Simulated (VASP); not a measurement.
# Al3Cu (P4/mmm) in VASP: vibrations by perturbation theory with LDA

Aim: the vibrations by perturbation theory of Al3Cu with LDA.

All numbers are computed with VASP 6.6.1; they aren't measurements. Logs are shortened: lines on timing, memory, paths and dates and some standing lists are left out, and cuts for length are marked.

### 1 The cell of the first run

The structure is tetragonal, space group P4/mmm (No. 123). The conventional cell has a = 2.761 Å, b = 2.761 Å, c = 7.498 Å, α = 90.00°, β = 90.00°, γ = 90.00°. Within 3.6 Å of Al (site symmetry 4/mmm) lie 12 Al at 2.76 to 2.87 Å. Within 3.4 Å of Al (site symmetry 4mm) lie 4 Cu at 2.56 Å and 9 Al at 2.76 to 3.30 Å. Within 3.4 Å of Cu (site symmetry 4/mmm) lie 8 Al at 2.56 Å and 4 Cu at 2.76 Å.

### 2 Vibrations by perturbation theory, LDA

File INCAR:

```
SYSTEM = Al3Cu
PREC = Accurate ; ENCUT = 520
EDIFF = 1E-8 ; ISMEAR = -1
SIGMA = 0.15 ; LREAL = .False.
LASPH = .True. ; NELM = 80
ALGO = Fast ; ISIF = 2
LWAVE = .False. ; LCHARG = .False.
NBANDS = 18 ; IBRION = 8
NSW = 1
```

File KPOINTS:

```
regular mesh
0
Gamma
  16 16 6
  0 0 0
```

File POSCAR:

```
Al3Cu
1.0
    2.7610826076      0.0000000000      0.0000000000
    0.0000000000      2.7610826076      0.0000000000
    0.0000000000      0.0000000000      7.4981149791
Al Cu
3 1
Direct
    0.0000000000      0.0000000000      0.5000000000
    0.5000000000      0.5000000000      0.2200734766
    0.5000000000      0.5000000000      0.7799265234
    0.0000000000      0.0000000000      0.0000000000
```

Potentials or basis: VASP PAW LDA potentials, release 64 (Al, Cu).

Command:

```sh
cat potpaw_LDA.64/Al/POTCAR potpaw_LDA.64/Cu/POTCAR > POTCAR
mpirun -np 1 vasp_std > vasp.out
```

OUTCAR:

```text
SYSTEM = Al3Cu
   PREC = Accurate
   ENCUT = 520
   EDIFF = 1E-8
   ISMEAR = -1
   LREAL = .False.
   LASPH = .True.
   NELM = 80
   ISIF = 2
   IBRION = 8
   NSW = 1

 ion  position               nearest neighbor table
   1  0.000  0.000  0.500-   2 2.87   3 2.87   2 2.87   3 2.87   2 2.87   3 2.87   2 2.87   3 2.87

   2  0.500  0.500  0.220-   4 2.56   4 2.56   4 2.56   4 2.56   1 2.87   1 2.87   1 2.87   1 2.87
                             3 3.30
   3  0.500  0.500  0.780-   4 2.56   4 2.56   4 2.56   4 2.56   1 2.87   1 2.87   1 2.87   1 2.87
                             2 3.30
   4  0.000  0.000  0.000-   2 2.56   3 2.56   2 2.56   3 2.56   2 2.56   3 2.56   2 2.56   3 2.56

  LATTYP: Found a simple tetragonal cell.
 ALAT       =     2.7610826076
 C/A-ratio  =     2.7156431171

  Lattice vectors:

 A1 = (   2.7610826076,   0.0000000000,   0.0000000000)
 A2 = (   0.0000000000,   2.7610826076,   0.0000000000)
 A3 = (   0.0000000000,   0.0000000000,   7.4981149791)

Analysis of symmetry for initial positions (statically):
=====================================================================
 Subroutine PRICEL returns:
 Original cell was already a primitive cell.

 Routine SETGRP: Setting up the symmetry group for a
 simple tetragonal supercell.

 Subroutine GETGRP returns: Found 16 space group operations
 (whereof 16 operations were pure point group operations)
 out of a pool of 16 trial point group operations.

The static configuration has the point symmetry D_4h.

Analysis of symmetry for dynamics (positions and initial velocities):
=====================================================================
 Subroutine PRICEL returns:
 Original cell was already a primitive cell.

 Routine SETGRP: Setting up the symmetry group for a
 simple tetragonal supercell.

 Subroutine GETGRP returns: Found 16 space group operations
 (whereof 16 operations were pure point group operations)
 out of a pool of 16 trial point group operations.

The dynamic configuration has the point symmetry D_4h.

 Subroutine INISYM returns: Found 16 space group operations
 (whereof 16 operations are pure point group operations),
 and found     1 'primitive' translations

----------------------------------------------------------------------------------------

                                     Primitive cell

  volume of cell :      57.1625

  direct lattice vectors                    reciprocal lattice vectors
     2.761082608  0.000000000  0.000000000     0.362176777  0.000000000  0.000000000
     0.000000000  2.761082608  0.000000000     0.000000000  0.362176777  0.000000000
     0.000000000  0.000000000  7.498114979     0.000000000  0.000000000  0.133366853

  length of vectors
     2.761082608  2.761082608  7.498114979     0.362176777  0.362176777  0.133366853

  position of ions in fractional coordinates (direct lattice)
     0.000000000  0.000000000  0.500000000
     0.500000000  0.500000000  0.220073477
     0.500000000  0.500000000  0.779926523
     0.000000000  0.000000000  0.000000000

  ion indices of the primitive-cell ions
   primitive index   ion index
                 1           1
                 2           2
                 3           3
                 4           4

[... 119 lines left out ...]

  energy without entropy =      -17.62043212  energy(sigma->0) =      -17.67082375

 E-fermi :   8.5817     XC(G=0): -11.1657

 val. band max:        8.5797663858   @ k =   0.2500   0.0000   0.5000
 cond. band min:       8.5864903275   @ k =   0.3750   0.3750   0.5000
 fundamental gap:      0.0067239418
 Fermi energy:         8.5816940965

 k-point     1 :       0.0000    0.0000    0.0000
  band No.  band energies     occupation
      1      -2.7978      2.00000
      2      -0.3100      2.00000
      3      -0.0638      2.00000
      4       3.8271      2.00000
      5       3.9488      2.00000
      6       4.7344      2.00000
[... 481 lines left out ...]
      5       4.1282      2.00000
      6       4.1522      2.00000
[... 10 lines left out ...]
     17      16.3936      0.00000
     18      18.3553      0.00000

 [... further k-points ...]
[... 5 lines left out ...]
  --------------------------------------------------------------------------------------
  -------------------------------------------------------------------------------------
  Total        0.0988679      0.0988679      0.1017120      0.0000000      0.0000000      0.0000000
  in kB        2.7711168      2.7711168      2.8508336      0.0000000      0.0000000      0.0000000
  external PRESSURE =       2.7976891 kB  Pullay stress =       0.0000000 kB

 VOLUME and BASIS-vectors are now :
 -----------------------------------------------------------------------------
  energy-cutoff  :      520.00
  volume of cell :       57.16
      direct lattice vectors                 reciprocal lattice vectors
     2.761082608  0.000000000  0.000000000     0.362176777  0.000000000  0.000000000
     0.000000000  2.761082608  0.000000000     0.000000000  0.362176777  0.000000000
     0.000000000  0.000000000  7.498114979     0.000000000  0.000000000  0.133366853

 POSITION                                       TOTAL-FORCE (eV/Angst)
 -----------------------------------------------------------------------------------
      0.00000      0.00000      3.74906        -0.000000     -0.000000      0.000000
      1.38054      1.38054      1.65014         0.000000      0.000000      0.025092
      1.38054      1.38054      5.84798        -0.000000      0.000000     -0.025092
      0.00000      0.00000      0.00000        -0.000000     -0.000000      0.000000
 -----------------------------------------------------------------------------------
    total drift:                                0.000000      0.000000     -0.000000

  FREE ENERGIE OF THE ION-ELECTRON SYSTEM (eV)
  ---------------------------------------------------
  free  energy   TOTEN  =       -17.7212153791 eV

  energy  without entropy=      -17.6204321165  energy(sigma->0) =      -17.67082375

[... ionic steps 2 to 12 ...]

--------------------------------------- Ionic step       13  -------------------------------------------

------------------------ aborting loop because EDIFF is reached ----------------------------------------

[... ionic steps 14 to 14 ...]

--------------------------------------- Ionic step       15  -------------------------------------------

 Free energy of the ion-electron system (eV)
  ---------------------------------------------------
  ---------------------------------------------------
  free energy    TOTEN  =        -0.25503077 eV

  energy without entropy =       -0.25503076

------------------------ aborting loop because EDIFF is reached ----------------------------------------

 INTERNAL STRAIN TENSOR  FOR ION    4  DIRECTION 3   (eV/Angst):
 -----------------------------------------------------------------------------
     0.00059  0.00000  0.00000
     0.00000  0.00059 -0.00000
     0.00000  0.00000  0.01676

 INTERNAL STRAIN TENSOR FOR ION    4 for displacements in x,y,z  (eV/Angst):
          X           Y           Z          XY          YZ          ZX
  --------------------------------------------------------------------------------
  x     0.00000     0.00000     0.00000     0.00000     0.00000     0.00000
  y     0.00000     0.00000     0.00000     0.00000     0.00000     0.00000
  z     0.00000     0.00000     0.00000     0.00000     0.00000     0.00000

 SECOND DERIVATIVES (NOT SYMMETRIZED)
 ------------------------------------
               1X          1Y          1Z          2X          2Y          2Z          3X          3Y          3Z          4X          4Y          4Z
  1X    -0.996773    0.000000    0.000000    0.698372    0.000000    0.000000    0.698372    0.000000    0.000000   -0.399970    0.000000    0.000000
  1Y     0.000000   -0.996773    0.000000   -0.000000    0.698372    0.000000   -0.000000    0.698372    0.000000    0.000000   -0.399970    0.000000
  1Z     0.000000    0.000000   -4.974827    0.000000    0.000000    2.251145    0.000000    0.000000    2.251145    0.000000    0.000000    0.472538
  2X     0.693003    0.000000    0.000000   -2.818084    0.000000    0.000000    0.101323    0.000000    0.000000    2.023757    0.000000    0.000000
  2Y     0.000000    0.693003    0.000000    0.000000   -2.818084    0.000000    0.000000    0.101323    0.000000    0.000000    2.023757    0.000000
  2Z     0.000000    0.000000    2.261450    0.000000    0.000000   -5.883617    0.000000    0.000000    0.721372    0.000000    0.000000    2.900795
  3X     0.693003    0.000000    0.000000    0.101323    0.000000    0.000000   -2.818084    0.000000    0.000000    2.023757    0.000000    0.000000
  3Y     0.000000    0.693003    0.000000    0.000000    0.101323    0.000000    0.000000   -2.818084    0.000000    0.000000    2.023757    0.000000
  3Z     0.000000    0.000000    2.261450    0.000000    0.000000    0.721372    0.000000    0.000000   -5.883617    0.000000    0.000000    2.900795
  4X    -0.395186    0.000000    0.000000    2.024612   -0.000000    0.000000    2.024612    0.000000    0.000000   -3.654038    0.000000    0.000000
  4Y    -0.000000   -0.395186    0.000000    0.000000    2.024612    0.000000   -0.000000    2.024612    0.000000   -0.000000   -3.654038    0.000000
  4Z     0.000000    0.000000    0.471255    0.000000    0.000000    2.906544    0.000000    0.000000    2.906544    0.000000    0.000000   -6.284343

 Eigenvectors and eigenvalues of the dynamical matrix
 ----------------------------------------------------

   1 f  =    8.923227 THz    56.066286 2PiTHz  297.646801 cm-1    36.903483 meV
             X         Y         Z           dx          dy          dz
      0.000000  0.000000  3.749057     0.000000   -0.000000   -0.598806
      1.380541  1.380541  1.650136     0.000000    0.000000    0.526414
      1.380541  1.380541  5.847979     0.000000    0.000000    0.526414
      0.000000  0.000000  0.000000     0.000000   -0.000000   -0.295309
[... 71 lines left out ...]
  12 f/i=    0.006043 THz     0.037968 2PiTHz    0.201565 cm-1     0.024991 meV
             X         Y         Z           dx          dy          dz
      0.000000  0.000000  3.749057     0.000000    0.000000    0.432915
      1.380541  1.380541  1.650136     0.000000    0.000000    0.432103
      1.380541  1.380541  5.847979     0.000000    0.000000    0.432103
      0.000000  0.000000  0.000000     0.000000    0.000000    0.662690

--------------------------------------------------------------------------------------------------------

 ELASTIC MODULI CONTR FROM IONIC RELAXATION (kBar)
 Direction    XX          YY          ZZ          XY          YZ          ZX
 --------------------------------------------------------------------------------
 XX         -57.4469    -57.4469    -49.6359      0.0000      0.0000      0.0000
 YY         -57.4469    -57.4469    -49.6359      0.0000      0.0000      0.0000
 ZZ         -49.6359    -49.6359    -42.8869      0.0000      0.0000      0.0000
 XY           0.0000      0.0000      0.0000      0.0000      0.0000      0.0000
 YZ           0.0000      0.0000      0.0000      0.0000    -97.4648     -0.0000
 ZX           0.0000      0.0000      0.0000      0.0000     -0.0000    -82.9305
 --------------------------------------------------------------------------------
```

Wall time 55 min (1 thread of Oxide Virtual Turin-like, shared host); peak memory 0.91 GiB.

What came out:

```yaml
Highest_phonon_frequency_at_Γ: 298 cm⁻¹
```

Phonon frequencies in cm⁻¹ (negative: imaginary):
| q point | frequencies |
| --- | --- |
| (0.000, 0.000, 0.000) | 0 0 0 96 96 172 172 201 210 210 258 298 |
